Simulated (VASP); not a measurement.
# B16As16F (a cell with a defect): single point with PBE

The system is B16As16F (a cell with a defect).

```
B As F
1.0
    -4.80934    4.80934   -4.80934
     4.80934    4.80934    4.80934
     4.80934   -4.80934   -4.80934
B As F
16 16 1
Cartesian
  3.6460 -3.5783 -3.6355
  3.6137 -1.2075 -1.1958
  3.6474 1.1616 1.2433
  3.6137 3.6005 3.6122
  1.2072 -1.2086 -3.5999
  1.2130 1.1478 -1.1911
  1.2129 3.5964 1.2573
  6.0165 1.1957 -1.1954
  -1.2313 1.1632 -3.6352
  -1.2469 3.6010 -1.1961
  3.5782 1.2310 -3.5675
  3.6616 3.5963 -1.1914
  -3.6007 3.6021 -3.5998
  1.2086 1.1956 -6.0061
  1.2082 3.6013 -3.6514
  1.2082 6.0564 -1.1960
  -0.0087 0.0053 -0.0140
  4.8007 -2.3905 -2.4097
  4.8005 0.0085 -0.0164
  4.8006 2.4213 2.3963
  2.3844 -2.3916 -4.8220
  2.3903 0.0054 -2.4128
  2.4407 2.3686 0.0366
  2.3902 4.8180 2.3999
  -0.0056 0.0086 -4.8233
  -0.0542 2.3747 -2.4585
  -0.0543 4.8634 0.0303
  4.8039 2.4189 -2.4129
  -2.4178 2.4249 -4.8219
  -2.4215 4.8180 -2.4127
  2.3917 2.4178 -4.8291
  2.4346 4.8637 -2.4585
  1.1958 3.6139 -1.2090
```

| Property | Result |
| --- | --- |
| Program | VASP 6.6.1 |
| Task | single point |
| Functional | PBE |
| Potentials or basis | VASP PAW PBE potentials, release 64 (B, As, F) |
| Cutoff | 520 eV |
| k mesh | 1 × 1 × 1 |
| Occupations | fermi-dirac, width 0.01 eV |
| Spin | collinear spin |
| Fixed moment | 1 μB |

| Quantity | Value |
| --- | --- |
| Pressure | 5.2 GPa |
| Largest force | 0.020 eV/Å |
| Net moment | 1.00 μB per cell |
| Site moments | B +0.02, +0.03, +0.01 (each value once); As +0.02; F +0.00 μB |
| Valence electrons inside the program's atomic spheres | B 1.85, 1.83, 1.86, 1.81 (each value once); As 2.92, 2.86 (each value once); F 6.19 |

Forces on the atoms (eV/Å):
```
B   -0.001  0.007 -0.007
B   -0.003  0.003 -0.002
B    0.001  0.001 -0.001
B   -0.003  0.003 -0.002
B   -0.002  0.002 -0.003
B   -0.004  0.018 -0.005
B   -0.004  0.004 -0.018
B   -0.002  0.002 -0.003
B   -0.006  0.002 -0.007
B    0.009  0.004 -0.004
B   -0.005  0.006 -0.002
B   -0.019  0.004 -0.004
B   -0.002  0.002 -0.003
B   -0.002  0.003 -0.004
B   -0.004  0.002  0.011
B   -0.004 -0.010 -0.004
As   0.002 -0.007  0.009
As   0.002 -0.008  0.007
As   0.002 -0.001  0.001
As   0.003 -0.001  0.002
As  -0.002 -0.005  0.005
As   0.007 -0.006  0.002
As  -0.002  0.003 -0.004
As   0.007 -0.002  0.007
As   0.008 -0.003  0.009
As   0.007 -0.003  0.005
As   0.006 -0.005  0.003
As   0.007 -0.007  0.003
As   0.005  0.002  0.005
As   0.001 -0.004  0.002
As   0.004 -0.005 -0.001
As   0.003 -0.007  0.007
F   -0.007  0.005 -0.005
```

Stress tensor (GPa, compression positive):
```
 5.24  1.01 -1.01
 1.01  5.24  1.00
-1.01  1.00  5.24
```

Run time: 3.5 min on 1 thread of Intel Xeon 8481C, on a shared host, peak memory 0.77 GiB.

Caveat: the k points lie up to 0.92 Å⁻¹ apart, too coarse for converged energies, forces and pressures; the total moment is fixed, so each spin has its own Fermi level and the state may be an excited one.
